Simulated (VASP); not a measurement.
MgI2:

```
Mg I
1.0
     0.00000    3.62127    3.62127
     3.62127    0.00000    3.62127
     3.62127    3.62127    0.00000
Mg I
1 2
Cartesian
  0.0000 0.0000 0.0000
  1.8106 1.8106 1.8106
  5.4319 5.4319 5.4319
```

This cell differs from its parent crystal: strain -3.6%.

Program: VASP 6.6.1. Alike in all runs: task single point; potentials or basis VASP PAW PBE potentials, release 64 (Mg, I); no spin polarisation; cell as given; cutoff (eV) 520.

Problem. Order these runs on this cell by their band gap on the k mesh, lowest first.
A. level HSE06; k mesh 4 × 4 × 4; smearing gaussian 0.01 eV; grid for exact exchange (PRECFOCK) Normal; share of exact exchange 0.25; screening parameter 0.2079 1/Å
B. level r2SCAN; k mesh 6 × 6 × 6; smearing gaussian 0.01 eV
C. level PBE; k mesh 6 × 6 × 6; smearing fermi-dirac 0.02 eV

Solution. C (0.74 eV), B (1.16 eV), A (1.47 eV).

Caveats: the structure was generated, so it needn't be the stable form of MgI2; spin-orbit coupling is left out, which moves the levels of the heavy elements; semilocal functionals underestimate gaps, and a narrow one can read as zero (at least some runs).

A k mesh can miss the band edges.

Wall time of the runs with 3 atoms in the input: PBE single point, 22 s; r2SCAN single point, 1.7 min; HSE06 single point, 14 min. They ran on one MPI rank of Intel Xeon Platinum 8259CL (Skylake/Cascade Lake). Launch command: `mpirun -np 1 vasp_std > vasp.out`. This isn't a like-for-like benchmark. The hosts were shared with other jobs, which can slow a run.
